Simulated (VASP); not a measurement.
A run of VASP 6.6.1:

INCAR

```
  PREC = Accurate
  ENCUT = 500
  EDIFF = 1E-6
  ISMEAR = 0
  SIGMA = 0.1
  LREAL = False
  LASPH = True
  NELM = 120
  ALGO = Normal
  ISIF = 2
  LWAVE = False
  LCHARG = False
  GGA = PS
  NBANDS = 11
  GGA_COMPAT = False
```

Contents of KPOINTS:

```
regular mesh
0
Gamma
  18 18 18
```

Contents of POSCAR:

```
Hf
1.0
   -1.7454785322      1.7454785322      1.7454785322
    1.7454785322     -1.7454785322      1.7454785322
    1.7454785322      1.7454785322     -1.7454785322
Hf
1
Direct
    0.0000000000      0.0000000000      0.0000000000
```

Potentials or basis: VASP PAW PBE potentials, release 64 (Hf_pv).

Launch:

```console
$ cat potpaw_PBE.64/Hf_pv/POTCAR > POTCAR
$ mpirun -np 1 vasp_std > vasp.out
```

Hardware: 1 thread of Intel Xeon 8481C, on a shared host.

**Question.** How long does it take, and how much memory?

**Answer.** Run time: 21 s on 1 thread of Intel Xeon 8481C (shared host), peak memory 0.17 GiB. Counts: scf iterations 11, k points 195.
